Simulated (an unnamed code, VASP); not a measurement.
## MoS2: VASP beside the unnamed code

Contents of INCAR:

```
SYSTEM = MoS2
PREC     = Accurate       ! precision mode
ENCUT    = 520            ! plane-wave cutoff, eV
EDIFF    = 1E-6           ! SCF threshold, eV
ISMEAR   = 0              ! smearing method
SIGMA    = 0.15           ! smearing width, eV
LREAL    = .FALSE.        ! projectors in reciprocal space
LASPH    = .TRUE.         ! aspherical terms in the spheres
NELM     = 80             ! most SCF steps
ALGO     = Normal         ! electronic algorithm
ISIF     = 2              ! what is computed and relaxed
LWAVE    = .FALSE.        ! write WAVECAR
LCHARG   = .FALSE.        ! write CHGCAR
GGA      = PE             ! functional
IVDW     = 12             ! dispersion correction
NBANDS   = 49             ! bands
```

KPOINTS

```
regular mesh
0
G
  14 14 3
  0 0 0
```

POSCAR

```
MoS2
1.0
   -3.1342106946      0.0000000000      0.0000000000
   -1.5671053473     -2.7143060823      0.0000000000
   -1.7629935157     -1.0178647809     17.6135570258
Mo S
3 6
Direct
    0.6032732272      0.6032732272      0.1690491719
    0.6830581574     -0.3169418426      0.8451782468
    0.1431656923      0.1431656923      0.5071137094
    0.3156064806      0.3156064806      0.9361604962
   -0.2242859845      0.7757140155      0.5980959587
    0.2358215504      0.2358215504      0.2600314213
    0.5106173691      0.5106173691      0.4161314601
    0.9707249040     -0.0292750960      0.0780669226
    0.0505098343      0.0505098343      0.7541959975
```

Input for the unnamed code:

```yaml
crystal:
  lattice:
    - [-3.1342106946, 0.0, 0.0]
    - [-1.5671053473, -2.7143060823, 0.0]
    - [-1.7629935157, -1.0178647809, 17.6135570258]
  atoms:
    - { symbol: Mo, position: [0.6032732272, 0.6032732272, 0.1690491719] }
    - { symbol: Mo, position: [0.6830581574, -0.3169418426, 0.8451782468] }
    - { symbol: Mo, position: [0.1431656923, 0.1431656923, 0.5071137094] }
    - { symbol: S, position: [0.3156064806, 0.3156064806, 0.9361604962] }
    - { symbol: S, position: [-0.2242859845, 0.7757140155, 0.5980959587] }
    - { symbol: S, position: [0.2358215504, 0.2358215504, 0.2600314213] }
    - { symbol: S, position: [0.5106173691, 0.5106173691, 0.4161314601] }
    - { symbol: S, position: [0.970724904, -0.029275096, 0.0780669226] }
    - { symbol: S, position: [0.0505098343, 0.0505098343, 0.7541959975] }
basis:
  ecutwfc: 420
kpoints:
  mp_grid: { grid: [14, 14, 3] }
hamiltonian:
  xc: pbe
  dispersion: d3bj
scf:
  occupations: { method: gaussian, width: 0.15 }
output:
  forces: true
  stress: true
  eigenvalues: true
```

Alike in both runs: task single point; functional PBE; dispersion D3(BJ); k mesh 14 × 14 × 3; occupations gaussian, width 0.15 eV; no spin polarisation.

|  | VASP | unnamed code |
| --- | --- | --- |
| version | VASP 6.6.1 | unnamed code |
| potentials or method | VASP PAW PBE potentials, release 64 (Mo_sv, S) | scalar-relativistic, plane waves, PAW |
| plane-wave cutoff (eV) | 520 | 420 |
| valence electrons in the cell | 78 | 78 |

VASP gave:

| Quantity | Value |
| --- | --- |
| gap on the k mesh at the Fermi level (eV) | none |
| pressure (GPa) | 0.5 |
| traceless stress, the component that is largest in VASP (GPa) | -0.58 |
| rms of the force components (eV/Å) | 0.111 |

Q: Estimate the unnamed code's values.

A: gap on the k mesh at the Fermi level (eV): none; pressure (GPa): 0.6; traceless stress, the component that is largest in VASP (GPa): -0.59; rms of the force components (eV/Å): 0.107.

Atom by atom the forces differ by 0.006 eV/Å (rms over components). A gap of «none» marks a metal or a gap that the smearing closes.

How long it took:

- unnamed code: 17 s of wall time on 4 threads of an Intel Xeon at 2.7 GHz, started by `dft run input.yaml --threads 4 --pin off --max-ram 8192MiB --backend cpu --events-out ev --progress --plain --runs-dir out`.

Each time is that of a single run on a host shared with other jobs, which can slow it. A run may also have computed things that aren't shown. The unnamed code was a development build. These times show the scale of the cost.
